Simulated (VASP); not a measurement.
Write the native input for VASP 6.6.1 that does the following.

```yaml
Task: relaxation of cell and atoms
Functional: BLYP
Potentials_or_basis: VASP PAW PBE potentials, release 64 (Pb_d)
Cutoff: 600 eV
k_mesh: 9 × 9 × 5
Occupations: fermi-dirac, width 0.05 eV
Spin: no spin polarisation
Dipole_correction: no
Further_INCAR_settings: ALGO = Fast; EDIFF = 1e-06; IBRION = 2; EDIFFG = -0.01; NSW = 60; ISIF = 3
```

The structure of Pb lies in POSCAR:

```
Pb
1.0
    3.4800000000      0.0000000000      0.0000000000
   -1.7400000000      3.0137684052      0.0000000000
    0.0000000000      0.0000000000      5.5900000000
Pb
2
Direct
    0.6666666667      0.3333333333      0.7500000000
    0.3333333333      0.6666666667      0.2500000000
```

This isn't the form of Pb at room conditions, which is fcc.

These files were run (other wordings do the same):

INCAR

```
PREC     = Accurate       # precision mode
ENCUT    = 600            # plane-wave cutoff, eV
EDIFF    = 1E-6           # SCF threshold, eV
ISMEAR   = -1             # smearing method
SIGMA    = 0.05           # smearing width, eV
LREAL    = F              # projectors in reciprocal space
LASPH    = T              # aspherical terms in the spheres
NELM     = 80             # most SCF steps
ALGO     = Fast           # electronic algorithm
ISIF     = 3              # what is computed and relaxed
LWAVE    = F              # write WAVECAR
LCHARG   = F              # write CHGCAR
GGA      = B5             # functional
ALDAX    = 1.0          
AGGAX    = 1.0          
AGGAC    = 1.0          
ALDAC    = 0.0          
IBRION   = 2              # ionic algorithm
NSW      = 60             # ionic steps
EDIFFG   = -0.01          # ionic threshold
```

KPOINTS

```
regular mesh
0
Gamma
  9 9 5
```

Potentials or basis: VASP PAW PBE potentials, release 64 (Pb_d).

Run with:

```sh
$ cat potpaw_PBE.64/Pb_d/POTCAR > POTCAR
$ mpirun -np 1 vasp_std > vasp.out
```

It gave:

The relaxed volume is 34.97 Å³/atom, the relaxed cell is a = 3.648 Å, b = 3.648 Å, c = 6.069 Å, α = 90.00°, β = 90.00°, γ = 120.00° and the space group after relaxing (to 0.1 Å) is P6_3/mmc (No. 194). The energy gained by relaxing is 128.8 meV/atom, the ionic steps are 6 and the pressure after relaxing is 0.0 GPa. The band gap on the k mesh is zero (bands 14 and 15 overlap by 6.31 eV).

Caveat: the volume moved by over 15 % at a fixed basis, so the end points are rough; the PAW data sets were made with another functional, which shifts forces and pressure a little; spin-orbit coupling is left out, which moves the levels of the heavy elements.

Wall time 6 min on 1 thread of Oxide Virtual Turin-like Processor (shared host), peak memory 0.18 GiB.
